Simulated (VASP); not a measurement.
Wanted: the native input for a VASP 6.6.1 run.

- Task: single point
- Functional: PBEsol
- Potentials or basis: VASP PAW PBE potentials, release 64 (Ca_sv)
- Cutoff: 400 eV
- k mesh: 8 × 8 × 8
- Occupations: gaussian, width 0.1 eV
- Spin: no spin polarisation
- Dipole correction: no
- Further INCAR settings: ALGO = Normal; EDIFF = 1e-06; NBANDS = 11

The structure of Ca lies in POSCAR:

```
Ca
1.0
    4.9720590561      0.0000000000      0.0000000000
    0.0000000000      4.9720590561      0.0000000000
    0.0000000000      0.0000000000      4.9720590561
Ca
1
Direct
    0.5000000000      0.5000000000      0.5000000000
```

These files were run (other wordings do the same):

INCAR

```
SYSTEM = Ca
PREC     = Accurate       ! precision mode
ENCUT    = 400            ! plane-wave cutoff, eV
EDIFF    = 1E-6           ! SCF threshold, eV
ISMEAR   = 0              ! smearing method
SIGMA    = 0.1            ! smearing width, eV
LREAL    = .False.        ! projectors in reciprocal space
LASPH    = .True.         ! aspherical terms in the spheres
NELM     = 120            ! most SCF steps
ALGO     = Normal         ! electronic algorithm
ISIF     = 2              ! what is computed and relaxed
LWAVE    = .False.        ! write WAVECAR
LCHARG   = .False.        ! write CHGCAR
GGA      = PS             ! functional
NBANDS   = 11             ! bands
GGA_COMPAT= .False.
```

KPOINTS

```
Automatic mesh
0
Gamma
  8 8 8
  0 0 0
```

Potentials or basis: VASP PAW PBE potentials, release 64 (Ca_sv).

Command:

```bash
$ cat potpaw_PBE.64/Ca_sv/POTCAR > POTCAR
$ mpirun -np 1 vasp_std > vasp.out
```

Results of the run:

```
Pressure               : -1.6 GPa
Band gap on the k mesh : zero (bands 5 and 6 overlap by 0.85 eV)
```

Caveat: the PAW data sets were made with another functional, which shifts forces and pressure a little.

Wall time 14 s on 1 thread of Intel Xeon 8259CL, on a shared host, peak memory 0.18 GiB.
